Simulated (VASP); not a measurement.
# C in VASP: single point with PBEsol

Aim: the single point of C with PBEsol.

All numbers are computed with VASP 6.6.1; they aren't measurements. Logs are shortened: lines on timing, memory, paths and dates and some standing lists are left out, and cuts for length are marked.

## 1. The cell of the first run

The cell holds a sheet with vacuum, 2 atoms: a = 2.459 Å, b = 2.459 Å, c = 23.800 Å, α = 90.00°, β = 90.00°, γ = 120.00°.

## 2. Single point, PBEsol

File INCAR:

```
ALGO = Normal
DIPOL = 0.5 0.5 0.294
EDIFF = 1E-6
ENCUT = 520
GGA = PS
GGA_COMPAT = False
IDIPOL = 3
ISIF = 2
ISMEAR = 0
LASPH = True
LCHARG = False
LDIPOL = True
LREAL = False
LWAVE = False
NBANDS = 11
NELM = 120
NELMDL = -8
PREC = Accurate
SIGMA = 0.03
```

File KPOINTS:

```
k-points
0
Gamma
  18 18 1
```

File POSCAR:

```
C
1.0
    2.4588768044      0.0000000000      0.0000000000
   -1.2294384022      2.1294497774      0.0000000000
    0.0000000000      0.0000000000     23.8000000000
C
2
Direct
    0.3333333333      0.6666666667      0.2941176471
    0.6666666667      0.3333333333      0.2941176471
```

Potentials or basis: VASP PAW PBE potentials, release 64 (C).

Run with:

```sh
$ cat potpaw_PBE.64/C/POTCAR > POTCAR
$ mpirun -np 1 vasp_std > vasp.out
```

OUTCAR:

```text
EDIFF = 1E-6
   ENCUT = 520
   GGA = PS
   ISIF = 2
   ISMEAR = 0
   LASPH = True
   LREAL = False
   NELM = 120
   NELMDL = -8
   PREC = Accurate

 ion  position               nearest neighbor table
   1  0.333  0.667  0.294-   2 1.42   2 1.42   2 1.42
   2  0.667  0.333  0.294-   1 1.42   1 1.42   1 1.42

  LATTYP: Found a hexagonal cell.
 ALAT       =     2.4588768044
 C/A-ratio  =     9.6792161191

  Lattice vectors:

 A1 = (   2.4588768044,   0.0000000000,   0.0000000000)
 A2 = (  -1.2294384022,   2.1294497774,   0.0000000000)
 A3 = (   0.0000000000,   0.0000000000,  23.8000000000)

Analysis of symmetry for initial positions (statically):
=====================================================================
 Subroutine PRICEL returns:
 Original cell was already a primitive cell.

 Routine SETGRP: Setting up the symmetry group for a
 hexagonal supercell.

 Subroutine GETGRP returns: Found 24 space group operations
 (whereof 12 operations were pure point group operations)
 out of a pool of 24 trial point group operations.

The static configuration has the point symmetry C_6v.
 The point group associated with its full space group is D_6h.

Analysis of symmetry for dynamics (positions and initial velocities):
=====================================================================
 Subroutine PRICEL returns:
 Original cell was already a primitive cell.

 Routine SETGRP: Setting up the symmetry group for a
 hexagonal supercell.

 Subroutine GETGRP returns: Found 24 space group operations
 (whereof 12 operations were pure point group operations)
 out of a pool of 24 trial point group operations.

The dynamic configuration has the point symmetry C_6v.
 The point group associated with its full space group is D_6h.

 Subroutine INISYM returns: Found 24 space group operations
 (whereof 12 operations are pure point group operations),
 and found     1 'primitive' translations

----------------------------------------------------------------------------------------

                                     Primitive cell

  volume of cell :     124.6181

  direct lattice vectors                    reciprocal lattice vectors
     2.458876804  0.000000000  0.000000000     0.406689753  0.234802438  0.000000000
    -1.229438402  2.129449777  0.000000000     0.000000000  0.469604877  0.000000000
     0.000000000  0.000000000 23.800000000     0.000000000  0.000000000  0.042016807

  length of vectors
     2.458876804  2.458876804 23.800000000     0.469604877  0.469604877  0.042016807

  position of ions in fractional coordinates (direct lattice)
     0.333333333  0.666666667  0.294117647
     0.666666667  0.333333333  0.294117647

  ion indices of the primitive-cell ions
   primitive index   ion index
                 1           1
                 2           2

----------------------------------------------------------------------------------------

 KPOINTS: k-points

Automatic generation of k-mesh.
 Grid dimensions read from file:
 generate k-points for:   18   18    1

 Generating k-lattice:

  Cartesian coordinates                     Fractional coordinates (reciprocal lattice)
     0.022593875  0.013044580  0.000000000     0.055555556 -0.000000000  0.000000000
     0.000000000  0.026089160  0.000000000     0.000000000  0.055555556  0.000000000
     0.000000000  0.000000000  0.042016807     0.000000000  0.000000000  1.000000000

  Length of vectors
     0.026089160  0.026089160  0.042016807

  Shift w.r.t. Gamma in fractional coordinates (k-lattice)
     0.000000000  0.000000000  0.000000000

 Subroutine IBZKPT returns following result:
 ===========================================

 Found     37 irreducible k-points:

 Following reciprocal coordinates:
            Coordinates               Weight
  0.000000  0.000000  0.000000      1.000000
  0.055556 -0.000000  0.000000      6.000000
  0.111111 -0.000000  0.000000      6.000000
  0.166667 -0.000000  0.000000      6.000000
  0.222222  0.000000  0.000000      6.000000
  0.277778 -0.000000  0.000000      6.000000
[... 16 lines left out ...]
  0.333333  0.111111  0.000000     12.000000
  0.388889  0.111111  0.000000     12.000000
 [... further k-points ...]
   k-points           NKPTS =     37   k-points in BZ     NKDIM =     37   number of bands    NBANDS=     11
   number of dos      NEDOS =    301   number of ions     NIONS =      2
   total plane-waves  NPLWV =  58320
   dimension x,y,z NGX =    18 NGY =   18 NGZ =  180
   dimension x,y,z NGXF=    36 NGYF=   36 NGZF=  360
   ions per type =               2
   NGX,Y,Z   is equivalent  to a cutoff of  12.17, 12.17, 12.57 a.u.
   NGXF,Y,Z  is equivalent  to a cutoff of  24.34, 24.34, 25.15 a.u.
 SYSTEM =  unknown system
   PREC   = accura    normal or accurate (medium, high low for compatibility)
   ISTART =      0    job   : 0-new  1-cont  2-samecut
   ICHARG =      2    charge: 1-file 2-atom 10-const
   ISPIN  =      1    spin polarized calculation?
   LNONCOLLINEAR =      F non collinear calculations
   LSORBIT =      F    spin-orbit coupling
   LASPH  =      T    aspherical Exc in radial PAW
   ENCUT  =  520.0 eV  38.22 Ry    6.18 a.u.   4.57  4.57 44.25*2*pi/ulx,y,z
   NELM   =    120;   NELMIN=  2; NELMDL= -8     # of ELM steps
   EDIFF  = 0.1E-05   stopping-criterion for ELM
   LREAL  =      F    real-space projection
   EDIFFG = 0.1E-04   stopping-criterion for IOM
   NSW    =      0    number of steps for IOM
   IBRION =     -1    ionic relax: 0-MD 1-quasi-New 2-CG
   NFREE  =      0    steps in history (QN), initial steepest desc. (CG)
   ISIF   =      2    stress and relaxation
   ISYM   =      2    0-nonsym 1-usesym 2-fastsym
   POTIM  = 0.5000    time-step for ionic-motion
   TEBEG  =    0.0;   TEEND  =   0.0 temperature during run
   PSTRESS=    0.0 pullay stress
   NELECT =       8.0000    total number of electrons
   NUPDOWN=      -1.0000    fix difference up-down
   EMIN   =  10.00;   EMAX   =-10.00  energy-range for DOS
   EFERMI =   0.00;   METHOD = LEGACY
   ISMEAR =     0;   SIGMA  =   0.03  broadening in eV -4-tet -1-fermi 0-gaus
   EFERMI_NEDOS =   21; number of points for ismear=-14 and -15
   IALGO  =     38    algorithm
   IMIX   =      4    mixing-type and parameters
     AMIX     =   0.40;   BMIX     =  1.00
     AMIX_MAG =   1.60;   BMIX_MAG =  1.00
  volume/ion in A,a.u.               =      62.31       420.48
  Fermi-wavevector in a.u.,A,eV,Ry     =   0.655508  1.238730  5.846292  0.429690
  Thomas-Fermi vector in A             =   1.726405
   LORBIT       =      0    0 simple, 1 ext, 2 COOP (PROOUT), +10 PAW based schemes
   GGA     = PS    functional components
   LHFCALC =     F    Hartree Fock is set to
   AEXX    =    0.0000 exact exchange contribution
   IVDW    =     0    specifies the selected vdW correction
   LEPSILON=     F    determine dielectric tensor
   LRPA    =     F    only Hartree local field effects (RPA)
 non-spin polarized calculation
 Gauss-broadening in eV      SIGMA  =   0.03
  energy-cutoff  :      520.00
  volume of cell :      124.62
 maximum number of plane-waves:      3410
   NGX =  9   NGY =  9   NGZ = 89

 dipolmoment           0.000000      0.000000     -0.000000 electrons x Angstroem

 number of electron       7.9999997 magnetization

 dipolmoment           0.000000      0.000000      0.000002 electrons x Angstroem

 Free energy of the ion-electron system (eV)
  ---------------------------------------------------
  ext. energy  EPLUGINS =         0.00000000
  ---------------------------------------------------
  free energy    TOTEN  =       -19.28211446 eV

  energy without entropy =      -19.28190550  energy(sigma->0) =      -19.28200998

 E-fermi :  -3.0352     XC(G=0):  -1.8289

 val. band max:       -3.0352256749   @ k =   0.3333   0.3333   0.0000
 cond. band min:      -3.0352256698   @ k =   0.3333   0.3333   0.0000
 fundamental gap:      0.0000000051
 Fermi energy:        -3.0352256724

 k-point     1 :       0.0000    0.0000    0.0000
  band No.  band energies     occupation
      1     -22.5890      2.00000
      2     -10.7425      2.00000
      3      -6.0382      2.00000
      4      -6.0382      2.00000
      5       0.3419      0.00000
      6       1.1170      0.00000
      7       1.3449      0.00000
      8       1.9496      0.00000
      9       2.2830      0.00000
     10       3.4046      0.00000
     11       3.8359      0.00000

 k-point     2 :       0.0556   -0.0000    0.0000
  band No.  band energies     occupation
      1     -22.5157      2.00000
      2     -10.6545      2.00000
      3      -6.3367      2.00000
      4      -6.1974      2.00000
      5       0.4412      0.00000
      6       1.2181      0.00000
      7       1.4471      0.00000
      8       2.0511      0.00000
      9       2.3844      0.00000
     10       3.5054      0.00000
     11       3.9360      0.00000

 k-point     3 :       0.1111   -0.0000    0.0000
  band No.  band energies     occupation
      1     -22.2959      2.00000
      2     -10.3915      2.00000
      3      -7.1571      2.00000
      4      -6.6198      2.00000
      5       0.7392      0.00000
      6       1.5212      0.00000
      7       1.7537      0.00000
      8       2.3556      0.00000
      9       2.6885      0.00000
     10       3.8078      0.00000
     11       4.2361      0.00000

 k-point     4 :       0.1667   -0.0000    0.0000
  band No.  band energies     occupation
      1     -21.9308      2.00000
      2      -9.9566      2.00000
      3      -8.3362      2.00000
      4      -7.1872      2.00000
      5       1.2358      0.00000
      6       2.0255      0.00000
      7       2.2648      0.00000
      8       2.8625      0.00000
      9       3.1953      0.00000
     10       4.3104      0.00000
     11       4.7310      0.00000

 k-point     5 :       0.2222    0.0000    0.0000
  band No.  band energies     occupation
      1     -21.4222      2.00000
      2      -9.7172      2.00000
      3      -9.3561      2.00000
      4      -7.7893      2.00000
      5       1.9302      0.00000
      6       2.7276      0.00000
      7       2.9801      0.00000
      8       3.5690      0.00000
      9       3.9037      0.00000
     10       4.9343      0.00000
     11       5.1209      0.00000
[... 211 lines left out ...]
 k-point    21 :       0.2222    0.1111    0.0000
  band No.  band energies     occupation
      1     -20.5587      2.00000
      2     -11.1743      2.00000
      3      -9.1811      2.00000
      4      -8.3501      2.00000
      5       3.1201      0.00000
      6       3.1800      0.00000
      7       3.9463      0.00000
      8       4.2066      0.00000
      9       4.7877      0.00000
     10       5.1202      0.00000
     11       6.1043      0.00000

 k-point    22 :       0.2778    0.1111    0.0000
  band No.  band energies     occupation
      1     -19.7771      2.00000
      2     -12.5687      2.00000
      3      -9.6940      2.00000
      4      -7.4682      2.00000
      5       1.7231      0.00000
      6       4.2029      0.00000
      7       5.0371      0.00000
      8       5.3299      0.00000
      9       5.8958      0.00000
     10       5.9337      0.00000
     11       6.2589      0.00000

 k-point    23 :       0.3333    0.1111    0.0000
  band No.  band energies     occupation
      1     -18.8703      2.00000
      2     -13.9534      2.00000
      3     -10.0659      2.00000
      4      -6.5036      2.00000
      5       0.2999      0.00000
      6       5.4487      0.00000
      7       5.8186      0.00000
      8       6.3180      0.00000
      9       6.6604      0.00000
     10       7.1980      0.00000
     11       7.5595      0.00000

 k-point    24 :       0.3889    0.1111    0.0000
  band No.  band energies     occupation
      1     -17.8659      2.00000
      2     -15.2587      2.00000
      3     -10.2915      2.00000
      4      -5.5932      2.00000
      5      -0.9039      0.00000
      6       5.6671      0.00000
      7       6.9481      0.00000
      8       7.7512      0.00000
      9       8.1917      0.00000
     10       8.6756      0.00000
     11       9.0706      0.00000

 [... further k-points ...]

------------------------ aborting loop because EDIFF is reached ----------------------------------------

 vacuum level on the upper side and lower side of the slab       (xc-potential included)        -0.010        -0.010

  FORCE on cell =-STRESS in cart. coord.  units (eV):
  Direction    XX          YY          ZZ          XY          YZ          ZX
  --------------------------------------------------------------------------------------
  -------------------------------------------------------------------------------------
  Total        0.1121202      0.1121202     -0.0104179      0.0000000     -0.0000000      0.0000000
  in kB        1.4414957      1.4414957     -0.1339395      0.0000000     -0.0000000      0.0000000
  external PRESSURE =       0.9163506 kB  Pullay stress =       0.0000000 kB

 VOLUME and BASIS-vectors are now :
 -----------------------------------------------------------------------------
  energy-cutoff  :      520.00
  volume of cell :      124.62
      direct lattice vectors                 reciprocal lattice vectors
     2.458876804  0.000000000  0.000000000     0.406689753  0.234802438  0.000000000
    -1.229438402  2.129449777  0.000000000     0.000000000  0.469604877  0.000000000
     0.000000000  0.000000000 23.800000000     0.000000000  0.000000000  0.042016807

 POSITION                                       TOTAL-FORCE (eV/Angst)
 -----------------------------------------------------------------------------------
     -0.00000      1.41963      7.00000        -0.000000     -0.000000     -0.000000
      1.22944      0.70982      7.00000         0.000000      0.000000      0.000000
 -----------------------------------------------------------------------------------
    total drift:                                0.000000      0.000000      0.000019

  FREE ENERGIE OF THE ION-ELECTRON SYSTEM (eV)
  ---------------------------------------------------
  free  energy   TOTEN  =       -19.2821144564 eV

  energy  without entropy=      -19.2819054973  energy(sigma->0) =      -19.28200998

 vacuum level on the upper side and lower side of the slab         1.261         1.261
```

Wall time 1.8 min (1 thread of Intel Xeon 8481C, shared host); peak memory 0.23 GiB.

What came out:

```yaml
Free_energy: -19.2821 eV
Band_gap_on_the_k_mesh: zero (filled and empty bands touch)
```

Caveat: the PAW data sets were made with another functional, which shifts forces and pressure a little.
